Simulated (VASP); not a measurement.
**Sb7S: single point with PBE**

Sb7S:

```
Sb S
1.0
     6.67124    0.00000    0.00000
    -3.33562    5.77746    0.00000
     0.00000    0.00000    5.44608
Sb S
7 1
Direct
  0.48746 0.97493 0.50000
  0.02507 0.51254 0.50000
  0.48746 0.51254 0.50000
  0.17413 0.82587 0.00000
  0.65175 0.82587 0.00000
  0.17413 0.34825 0.00000
  0.66667 0.33333 0.00000
  0.00000 0.00000 0.50000
```

The cell was generated, and may not be a known phase.

```yaml
Program: VASP 6.6.1
Task: single point
Functional: PBE
Potentials_or_basis: VASP PAW PBE potentials, release 64 (Sb, S)
Cutoff: 500 eV
k_mesh: 3 × 3 × 3
Occupations: gaussian, width 0.2 eV
Spin: no spin polarisation
```

- Pressure: 0.5 GPa
- Largest force: 0.037 eV/Å
- Band gap on the k mesh: zero (an odd number of electrons rules out a gap without spin polarisation)

Forces on the atoms (eV/Å):
```
Sb   0.000  0.014  0.000
Sb  -0.013 -0.007  0.000
Sb   0.013 -0.007  0.000
Sb  -0.032  0.019  0.000
Sb   0.032  0.019  0.000
Sb   0.000 -0.037  0.000
Sb   0.000  0.000  0.000
S    0.000  0.000  0.000
```

Stress tensor (GPa, compression positive):
```
0.59 0.00 0.00
0.00 0.59 0.00
0.00 0.00 0.32
```

Levels at points of the mesh, in eV from the Fermi level:
| k point | band 18 | band 19 | band 20 | band 21 | band 22 | band 23 | band 24 | band 25 |
| --- | --- | --- | --- | --- | --- | --- | --- | --- |
| (0.00, 0.00, 0.00) | -2.25 | -0.92 | -0.16 | -0.16 | 0.33 | 0.33 | 0.60 | 2.28 |

Run time: 62 s on 1 thread of Intel Xeon 8481C (shared host), peak memory 0.3 GiB.

Caveat: the k points lie up to 0.38 Å⁻¹ apart, too coarse for converged energies and pressures of a metal; spin-orbit coupling is left out, which moves the levels of the heavy elements; an odd number of electrons without spin polarisation forces a metal; a magnetic or distorted state may lie lower.
